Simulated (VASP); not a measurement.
BeH2O2, 20 atoms in the cell. The typed cell holds 20 atoms: a = 4.534 Å, b = 4.625 Å, c = 7.038 Å, α = 90.00°, β = 90.00°, γ = 90.00°.  This cell differs from its parent crystal: atom 4 (Be) moved by 0.10 Å.

- Program: VASP 6.6.1
- Task: electric field gradients
- Functional: r2SCAN
- Potentials or basis: VASP PAW PBE potentials, release 64 (Be, H, O)
- Cutoff: 520 eV
- k mesh: 5 × 5 × 3
- Occupations: fermi-dirac, width 0.02 eV
- Spin: no spin polarisation
- Dipole correction: no
- Further INCAR settings: LREAL = Auto; ALGO = Normal; EDIFF = 1e-08; NBANDS = 48

Potentials or basis: VASP PAW PBE potentials, release 64 (Be, H, O).

Command:

```console
$ cat potpaw_PBE.64/Be/POTCAR potpaw_PBE.64/H/POTCAR potpaw_PBE.64/O/POTCAR > POTCAR
$ cp INCAR.step1 INCAR
$ mpirun -np 1 vasp_std > vasp.out
$ cp INCAR.step2 INCAR
$ mpirun -np 1 vasp_std > vasp.out
```

Hardware: 1 thread of Intel(R) Xeon(R) 6975P-C (Granite Rapids) (shared host).

Estimate the wall time of this run.

It took 9.5 min on 1 thread of Intel(R) Xeon(R) 6975P-C (Granite Rapids), with other jobs on the host, peak memory 0.36 GiB. Counts: k points 38.
